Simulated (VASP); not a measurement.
# Se (Pm-3m) in VASP: notebook

Se is run at these levels: PBE; tasks: single point.

All numbers are computed with VASP 6.6.1; they aren't measurements. Logs are shortened: lines on timing, memory, paths and dates and some standing lists are left out, and cuts for length are marked.

### Step 1. The cell of the first run

Symmetry: Pm-3m, No. 221, cubic system. The conventional cell has a = 2.793 Å, b = 2.793 Å, c = 2.793 Å, α = 90.00°, β = 90.00°, γ = 90.00°. Within 3.7 Å of Se (site symmetry m-3m) lie 6 Se at 2.79 Å.

### Step 2. Single point, PBE (volume scaled by 0.96)

The input, INCAR:

```
SYSTEM = Se
PREC = Accurate
ENCUT = 520
EDIFF = 1E-7
ISMEAR = -1
SIGMA = 0.05
LREAL = .False.
LASPH = .True.
NELM = 80
ALGO = Normal
ISIF = 2
LWAVE = .False.
LCHARG = .False.
GGA = PE
NBANDS = 9
```

The input, KPOINTS:

```
Automatic mesh
0
Gamma
  17 17 17
  0 0 0
```

The input, POSCAR:

```
Se
1.0
    2.7928921756      0.0000000000      0.0000000000
    0.0000000000      2.7928921756      0.0000000000
    0.0000000000      0.0000000000      2.7928921756
Se
1
Direct
    0.0000000000      0.0000000000      0.0000000000
```

Potentials or basis: VASP PAW PBE potentials, release 64 (Se).

The run is started by

```sh
cat potpaw_PBE.64/Se/POTCAR > POTCAR
mpirun -np 1 vasp_std > vasp.out
```

OUTCAR:

```text
SYSTEM = Se
   PREC = Accurate
   ENCUT = 520
   EDIFF = 1E-7
   ISMEAR = -1
   LREAL = .False.
   LASPH = .True.
   NELM = 80
   ISIF = 2
   GGA = PE

 ion  position               nearest neighbor table
   1  0.000  0.000  0.000-

  LATTYP: Found a simple cubic cell.
 ALAT       =     2.7928921756

  Lattice vectors:

 A1 = (   2.7928921756,   0.0000000000,   0.0000000000)
 A2 = (   0.0000000000,   2.7928921756,   0.0000000000)
 A3 = (   0.0000000000,   0.0000000000,   2.7928921756)

Analysis of symmetry for initial positions (statically):
=====================================================================
 Subroutine PRICEL returns:
 Original cell was already a primitive cell.

 Routine SETGRP: Setting up the symmetry group for a
 simple cubic supercell.

 Subroutine GETGRP returns: Found 48 space group operations
 (whereof 48 operations were pure point group operations)
 out of a pool of 48 trial point group operations.

The static configuration has the point symmetry O_h .

Analysis of symmetry for dynamics (positions and initial velocities):
=====================================================================
 Subroutine PRICEL returns:
 Original cell was already a primitive cell.

 Routine SETGRP: Setting up the symmetry group for a
 simple cubic supercell.

 Subroutine GETGRP returns: Found 48 space group operations
 (whereof 48 operations were pure point group operations)
 out of a pool of 48 trial point group operations.

The dynamic configuration has the point symmetry O_h .

 Subroutine INISYM returns: Found 48 space group operations
 (whereof 48 operations are pure point group operations),
 and found     1 'primitive' translations

----------------------------------------------------------------------------------------

                                     Primitive cell

  volume of cell :      21.7852

  direct lattice vectors                    reciprocal lattice vectors
     2.792892176  0.000000000  0.000000000     0.358051775  0.000000000  0.000000000
     0.000000000  2.792892176  0.000000000     0.000000000  0.358051775  0.000000000
     0.000000000  0.000000000  2.792892176     0.000000000  0.000000000  0.358051775

  length of vectors
     2.792892176  2.792892176  2.792892176     0.358051775  0.358051775  0.358051775

  position of ions in fractional coordinates (direct lattice)
     0.000000000  0.000000000  0.000000000

  ion indices of the primitive-cell ions
   primitive index   ion index
                 1           1

----------------------------------------------------------------------------------------

 KPOINTS: Automatic mesh

Automatic generation of k-mesh.
 Grid dimensions read from file:
 generate k-points for:   17   17   17

 Generating k-lattice:

  Cartesian coordinates                     Fractional coordinates (reciprocal lattice)
     0.021061869  0.000000000  0.000000000     0.058823529  0.000000000  0.000000000
     0.000000000  0.021061869  0.000000000     0.000000000  0.058823529  0.000000000
     0.000000000  0.000000000  0.021061869     0.000000000  0.000000000  0.058823529

  Length of vectors
     0.021061869  0.021061869  0.021061869

  Shift w.r.t. Gamma in fractional coordinates (k-lattice)
     0.000000000  0.000000000  0.000000000

 Subroutine IBZKPT returns following result:
 ===========================================

 Found    165 irreducible k-points:

 Following reciprocal coordinates:
            Coordinates               Weight
  0.000000  0.000000  0.000000      1.000000
  0.058824  0.000000  0.000000      6.000000
  0.117647  0.000000  0.000000      6.000000
  0.176471  0.000000  0.000000      6.000000
  0.235294  0.000000  0.000000      6.000000
  0.294118  0.000000  0.000000      6.000000
[... 16 lines left out ...]
  0.411765  0.117647  0.000000     24.000000
  0.470588  0.117647  0.000000     24.000000
 [... further k-points ...]
   k-points           NKPTS =    165   k-points in BZ     NKDIM =    165   number of bands    NBANDS=      9
   number of dos      NEDOS =    301   number of ions     NIONS =      1
   total plane-waves  NPLWV =  13824
   dimension x,y,z NGX =    24 NGY =   24 NGZ =   24
   dimension x,y,z NGXF=    48 NGYF=   48 NGZF=   48
   ions per type =               1
   NGX,Y,Z   is equivalent  to a cutoff of  14.29, 14.29, 14.29 a.u.
   NGXF,Y,Z  is equivalent  to a cutoff of  28.57, 28.57, 28.57 a.u.
 SYSTEM =  Se
   PREC   = accura    normal or accurate (medium, high low for compatibility)
   ISTART =      0    job   : 0-new  1-cont  2-samecut
   ICHARG =      2    charge: 1-file 2-atom 10-const
   ISPIN  =      1    spin polarized calculation?
   LNONCOLLINEAR =      F non collinear calculations
   LSORBIT =      F    spin-orbit coupling
   LASPH  =      T    aspherical Exc in radial PAW
   ENCUT  =  520.0 eV  38.22 Ry    6.18 a.u.   5.19  5.19  5.19*2*pi/ulx,y,z
   NELM   =     80;   NELMIN=  2; NELMDL= -5     # of ELM steps
   EDIFF  = 0.1E-06   stopping-criterion for ELM
   LREAL  =      F    real-space projection
   EDIFFG = 0.1E-05   stopping-criterion for IOM
   NSW    =      0    number of steps for IOM
   IBRION =     -1    ionic relax: 0-MD 1-quasi-New 2-CG
   NFREE  =      0    steps in history (QN), initial steepest desc. (CG)
   ISIF   =      2    stress and relaxation
   ISYM   =      2    0-nonsym 1-usesym 2-fastsym
   POTIM  = 0.5000    time-step for ionic-motion
   TEBEG  =    0.0;   TEEND  =   0.0 temperature during run
   PSTRESS=    0.0 pullay stress
   NELECT =       6.0000    total number of electrons
   NUPDOWN=      -1.0000    fix difference up-down
   EMIN   =  10.00;   EMAX   =-10.00  energy-range for DOS
   EFERMI =   0.00;   METHOD = LEGACY
   ISMEAR =    -1;   SIGMA  =   0.05  broadening in eV -4-tet -1-fermi 0-gaus
   EFERMI_NEDOS =   21; number of points for ismear=-14 and -15
   IALGO  =     38    algorithm
   IMIX   =      4    mixing-type and parameters
     AMIX     =   0.40;   BMIX     =  1.00
     AMIX_MAG =   1.60;   BMIX_MAG =  1.00
  volume/ion in A,a.u.               =      21.79       147.01
  Fermi-wavevector in a.u.,A,eV,Ry     =   1.065134  2.012812 15.435963  1.134511
  Thomas-Fermi vector in A             =   2.200676
   LORBIT       =      0    0 simple, 1 ext, 2 COOP (PROOUT), +10 PAW based schemes
   GGA     = PE    functional components
   LHFCALC =     F    Hartree Fock is set to
   AEXX    =    0.0000 exact exchange contribution
   IVDW    =     0    specifies the selected vdW correction
   LEPSILON=     F    determine dielectric tensor
   LRPA    =     F    only Hartree local field effects (RPA)
 non-spin polarized calculation
  energy-cutoff  :      520.00
  volume of cell :       21.79
 maximum number of plane-waves:       606
 NGX is ok and might be reduce to    24
   NGX = 11   NGY = 11   NGZ = 11

 number of electron       6.0000000 magnetization

 Free energy of the ion-electron system (eV)
  ---------------------------------------------------
  ext. energy  EPLUGINS =         0.00000000
  ---------------------------------------------------
  free energy    TOTEN  =        -3.31530246 eV

  energy without entropy =       -3.30981178  energy(sigma->0) =       -3.31255712

 E-fermi :   5.1193     XC(G=0): -10.0836

 val. band max:        5.1087654367   @ k =   0.3529   0.1765   0.1765
 cond. band min:       5.1357784987   @ k =   0.1765   0.1176   0.0588
 fundamental gap:      0.0270130620
 Fermi energy:         5.1192611547

 k-point     1 :       0.0000    0.0000    0.0000
  band No.  band energies     occupation
      1     -11.2235      2.00000
      2       6.5941      0.00000
      3       6.5941      0.00000
      4       6.5941      0.00000
      5      12.8460      0.00000
      6      12.8460      0.00000
      7      13.2119      0.00000
      8      27.6936      0.00000
      9      27.6936      0.00000

 k-point     2 :       0.0588    0.0000    0.0000
  band No.  band energies     occupation
      1     -11.1720      2.00000
      2       6.0038      0.00000
      3       6.6351      0.00000
      4       6.6351      0.00000
      5      12.8972      0.00000
      6      13.1111      0.00000
      7      13.7039      0.00000
      8      26.6380      0.00000
      9      26.6380      0.00000

 k-point     3 :       0.1176    0.0000    0.0000
  band No.  band energies     occupation
      1     -11.0193      2.00000
      2       4.6980      1.99956
      3       6.7552      0.00000
      4       6.7552      0.00000
      5      13.0490      0.00000
      6      13.3287      0.00000
      7      15.2802      0.00000
      8      25.0467      0.00000
      9      25.0467      0.00000

 k-point     4 :       0.1765    0.0000    0.0000
  band No.  band energies     occupation
      1     -10.7716      2.00000
      2       3.2032      2.00000
      3       6.9459      0.00000
      4       6.9459      0.00000
      5      13.2959      0.00000
      6      13.6360      0.00000
      7      17.2209      0.00000
      8      23.4986      0.00000
      9      23.4986      0.00000
[... 205 lines left out ...]
 k-point    22 :       0.3529    0.1176    0.0000
  band No.  band energies     occupation
      1      -9.4383      2.00000
      2      -0.5439      2.00000
      3       6.0083      0.00000
      4       7.8910      0.00000
      5      14.9240      0.00000
      6      15.7751      0.00000
      7      17.9995      0.00000
      8      20.0801      0.00000
      9      21.2182      0.00000

 k-point    23 :       0.4118    0.1176    0.0000
  band No.  band energies     occupation
      1      -9.0755      2.00000
      2      -1.3973      2.00000
      3       6.2775      0.00000
      4       8.1103      0.00000
      5      15.0998      0.00000
      6      15.6711      0.00000
      7      18.1394      0.00000
      8      19.3858      0.00000
      9      20.4498      0.00000

 k-point    24 :       0.4706    0.1176    0.0000
  band No.  band energies     occupation
      1      -8.8535      2.00000
      2      -1.8664      2.00000
      3       6.4343      0.00000
      4       8.2352      0.00000
      5      14.9238      0.00000
      6      15.8802      0.00000
      7      18.3924      0.00000
      8      19.0225      0.00000
      9      19.8374      0.00000

 [... further k-points ...]

------------------------ aborting loop because EDIFF is reached ----------------------------------------

  FORCE on cell =-STRESS in cart. coord.  units (eV):
  Direction    XX          YY          ZZ          XY          YZ          ZX
  --------------------------------------------------------------------------------------
  -------------------------------------------------------------------------------------
  Total        0.4327134      0.4327134      0.4327134     -0.0000000      0.0000000      0.0000000
  in kB       31.8235323     31.8235323     31.8235323     -0.0000000      0.0000000      0.0000000
  external PRESSURE =      31.8235323 kB  Pullay stress =       0.0000000 kB

 VOLUME and BASIS-vectors are now :
 -----------------------------------------------------------------------------
  energy-cutoff  :      520.00
  volume of cell :       21.79
      direct lattice vectors                 reciprocal lattice vectors
     2.792892176  0.000000000  0.000000000     0.358051775  0.000000000  0.000000000
     0.000000000  2.792892176  0.000000000     0.000000000  0.358051775  0.000000000
     0.000000000  0.000000000  2.792892176     0.000000000  0.000000000  0.358051775

 POSITION                                       TOTAL-FORCE (eV/Angst)
 -----------------------------------------------------------------------------------
      0.00000      0.00000      0.00000         0.000000      0.000000      0.000000
 -----------------------------------------------------------------------------------
    total drift:                               -0.000000     -0.000000     -0.000000

  FREE ENERGIE OF THE ION-ELECTRON SYSTEM (eV)
  ---------------------------------------------------
  free  energy   TOTEN  =        -3.3153024580 eV

  energy  without entropy=       -3.3098117772  energy(sigma->0) =       -3.31255712
```

Run time: 16 s. Hardware: 1 thread of AMD EPYC 9R45 (Zen 5), shared host; peak memory 0.12 GiB.

What came out:

```
Free energy            : -3.3153 eV
Pressure               : 3.2 GPa
Band gap on the k mesh : zero (band 3 reaches 8.08 eV, above the bottom of band 4 at 1.72 eV)
```

Levels at points of the mesh, in eV from the Fermi level:
```csv
k point,band 1,band 2,band 3,band 4,band 5,band 6,band 7
"(0.00, 0.00, 0.00)",-16.34,1.47,1.47,1.47,7.73,7.73,8.09
```

### Step 3. Single point, PBE (volume scaled by 0.98)

The input, INCAR:

```
SYSTEM = Se
PREC = Accurate
ENCUT = 520
EDIFF = 1E-6
ISMEAR = -1
SIGMA = 0.05
LREAL = .FALSE.
LASPH = .TRUE.
NELM = 80
ALGO = Normal
ISIF = 2
LWAVE = .FALSE.
LCHARG = .TRUE.
GGA = PE
LELF = .TRUE.
LVHAR = .TRUE.
NBANDS = 9
```

The input, KPOINTS:

```
Automatic mesh
0
G
  17 17 17
  0 0 0
```

The input, POSCAR:

```
Se
1.0
    2.8121541096      0.0000000000      0.0000000000
    0.0000000000      2.8121541096      0.0000000000
    0.0000000000      0.0000000000      2.8121541096
Se
1
Direct
    0.0000000000      0.0000000000      0.0000000000
```

Potentials or basis: VASP PAW PBE potentials, release 64 (Se).

The run is started by

```sh
cat potpaw_PBE.64/Se/POTCAR > POTCAR
mpirun -np 1 vasp_std > vasp.out
```

It took 17 s on 1 thread of AMD EPYC 9R45 (Zen 5), shared host; peak memory 0.13 GiB.

It converged, with:

```yaml
Free_energy: -3.3219 eV
Pressure: 1.5 GPa
Band_gap_on_the_k_mesh: zero (band 3 reaches 7.74 eV, above the bottom of band 4 at 1.54 eV)
```

Levels at points of the mesh, in eV from the Fermi level:
| k point | band 1 | band 2 | band 3 | band 4 | band 5 | band 6 | band 7 |
| --- | --- | --- | --- | --- | --- | --- | --- |
| (0.00, 0.00, 0.00) | -16.15 | 1.44 | 1.44 | 1.44 | 7.77 | 7.77 | 7.98 |

### Step 4. Single point, PBE (volume scaled by 1.02)

The input, INCAR:

```
SYSTEM = Se
  ALGO = Normal
  EDIFF = 1E-6
  ENCUT = 520
  GGA = PE
  ISIF = 2
  ISMEAR = -1
  LASPH = .True.
  LCHARG = .True.
  LELF = .True.
  LREAL = .False.
  LVHAR = .True.
  LWAVE = .False.
  NBANDS = 9
  NELM = 60
  PREC = Accurate
  SIGMA = 0.05
```

The input, KPOINTS:

```
k-points
0
Gamma
  17 17 17
  0 0 0
```

The input, POSCAR:

```
Se
1.0
    2.8499056494      0.0000000000      0.0000000000
    0.0000000000      2.8499056494      0.0000000000
    0.0000000000      0.0000000000      2.8499056494
Se
1
Direct
    0.0000000000      0.0000000000      0.0000000000
```

Potentials or basis: VASP PAW PBE potentials, release 64 (Se).

The run is started by

```sh
cat potpaw_PBE.64/Se/POTCAR > POTCAR
mpirun -np 1 vasp_std > vasp.out
```

OUTCAR:

```text
SYSTEM = Se
   EDIFF = 1E-6
   ENCUT = 520
   GGA = PE
   ISIF = 2
   ISMEAR = -1
   LASPH = .True.
   LREAL = .False.
   NELM = 60
   PREC = Accurate

 ion  position               nearest neighbor table
   1  0.000  0.000  0.000-

  LATTYP: Found a simple cubic cell.
 ALAT       =     2.8499056494

  Lattice vectors:

 A1 = (   2.8499056494,   0.0000000000,   0.0000000000)
 A2 = (   0.0000000000,   2.8499056494,   0.0000000000)
 A3 = (   0.0000000000,   0.0000000000,   2.8499056494)

Analysis of symmetry for initial positions (statically):
=====================================================================
 Subroutine PRICEL returns:
 Original cell was already a primitive cell.

 Routine SETGRP: Setting up the symmetry group for a
 simple cubic supercell.

 Subroutine GETGRP returns: Found 48 space group operations
[... 9 lines left out ...]

 Routine SETGRP: Setting up the symmetry group for a
 simple cubic supercell.

 Subroutine GETGRP returns: Found 48 space group operations
[... 11 lines left out ...]
                                     Primitive cell

  volume of cell :      23.1468

  direct lattice vectors                    reciprocal lattice vectors
[... 129 lines left out ...]
  free energy    TOTEN  =        -3.32231986 eV

  energy without entropy =       -3.31643583  energy(sigma->0) =       -3.31937785

 E-fermi :   4.3817     XC(G=0):  -9.8107

 val. band max:        4.3427359695   @ k =   0.4706   0.1765   0.0588
 cond. band min:       4.3822556644   @ k =   0.1176   0.1176   0.1176
 fundamental gap:      0.0395196949
 Fermi energy:         4.3817294472

 k-point     1 :       0.0000    0.0000    0.0000
  band No.  band energies     occupation
      1     -11.4182      2.00000
      2       5.7643      0.00000
      3       5.7643      0.00000
      4       5.7643      0.00000
      5      12.1475      0.00000
      6      12.2203      0.00000
      7      12.2203      0.00000
      8      26.3490      0.00000
      9      26.3490      0.00000
[... 265 lines left out ...]
 k-point    24 :       0.4706    0.1176    0.0000
  band No.  band energies     occupation
      1      -9.2813      2.00000
      2      -2.0770      2.00000
      3       5.5951      0.00000
      4       7.2391      0.00000
      5      14.1666      0.00000
      6      15.0119      0.00000
      7      17.1814      0.00000
      8      18.1385      0.00000
      9      18.8806      0.00000

 [... further k-points ...]
[... 5 lines left out ...]
  --------------------------------------------------------------------------------------
  -------------------------------------------------------------------------------------
  Total       -0.1853962     -0.1853962     -0.1853962     -0.0000000     -0.0000000      0.0000000
  in kB      -12.8327562    -12.8327562    -12.8327562     -0.0000000     -0.0000000      0.0000000
  external PRESSURE =     -12.8327562 kB  Pullay stress =       0.0000000 kB

 VOLUME and BASIS-vectors are now :
 -----------------------------------------------------------------------------
  energy-cutoff  :      520.00
  volume of cell :       23.15
      direct lattice vectors                 reciprocal lattice vectors
     2.849905649  0.000000000  0.000000000     0.350888809  0.000000000  0.000000000
     0.000000000  2.849905649  0.000000000     0.000000000  0.350888809  0.000000000
     0.000000000  0.000000000  2.849905649     0.000000000  0.000000000  0.350888809

 POSITION                                       TOTAL-FORCE (eV/Angst)
 -----------------------------------------------------------------------------------
      0.00000      0.00000      0.00000         0.000000      0.000000      0.000000
 -----------------------------------------------------------------------------------
    total drift:                                0.000000     -0.000000     -0.000000

  FREE ENERGIE OF THE ION-ELECTRON SYSTEM (eV)
  ---------------------------------------------------
  free  energy   TOTEN  =        -3.3223198642 eV

  energy  without entropy=       -3.3164358342  energy(sigma->0) =       -3.31937785
```

OSZICAR:

```text
N       E                     dE             d eps       ncg     rms          rms(c)
DAV:   1     0.945332510859E+01    0.94533E+01   -0.29376E+03  2986   0.569E+02
DAV:   2    -0.302776542528E+01   -0.12481E+02   -0.12023E+02  3930   0.761E+01
DAV:   3    -0.331613201507E+01   -0.28837E+00   -0.28504E+00  3635   0.107E+01
DAV:   4    -0.331677895180E+01   -0.64694E-03   -0.64686E-03  4162   0.566E-01
DAV:   5    -0.331677968817E+01   -0.73637E-06   -0.73634E-06  3562   0.153E-02    0.347E+00
DAV:   6    -0.331990838768E+01   -0.31287E-02   -0.10781E-03  3530   0.218E-01    0.207E+00
DAV:   7    -0.332226383655E+01   -0.23554E-02   -0.23149E-03  3166   0.323E-01    0.514E-02
DAV:   8    -0.332231517295E+01   -0.51336E-04   -0.97398E-05  3434   0.630E-02    0.654E-03
DAV:   9    -0.332231879628E+01   -0.36233E-05   -0.30214E-06  3600   0.114E-02    0.476E-03
DAV:  10    -0.332231987056E+01   -0.10743E-05   -0.27084E-06  3186   0.869E-03    0.154E-03
DAV:  11    -0.332231986421E+01    0.63515E-08   -0.75281E-08  1826   0.151E-03
   1 F= -.33223199E+01 E0= -.33193778E+01  d E =-.588403E-02
```

Wall time 17 s (1 thread of AMD EPYC 9R45 (Zen 5), shared host); peak memory 0.13 GiB.

What came out:

- Free energy: -3.3223 eV
- Pressure: -1.3 GPa
- Band gap on the k mesh: zero (band 3 reaches 7.10 eV, above the bottom of band 4 at 1.21 eV)

Levels at points of the mesh, in eV from the Fermi level:
| k point | band 1 | band 2 | band 3 | band 4 | band 5 | band 6 |
| --- | --- | --- | --- | --- | --- | --- |
| (0.00, 0.00, 0.00) | -15.80 | 1.38 | 1.38 | 1.38 | 7.77 | 7.84 |

### Step 5. Summary

```tsv
cell	gap on the mesh (eV)	pressure (GPa)
a = 2.793 Å, 1 atom	none	3.2
a = 2.812 Å, 1 atom	none	1.5
a = 2.850 Å, 1 atom	none	-1.3
```

Alike in all rows: task single point; level PBE; potentials or basis VASP PAW PBE potentials, release 64 (Se); no spin polarisation; k mesh 17 × 17 × 17; cutoff (eV) 520; smearing fermi-dirac 0.05 eV.

Absolute energies hang on the potentials; compare differences alone.
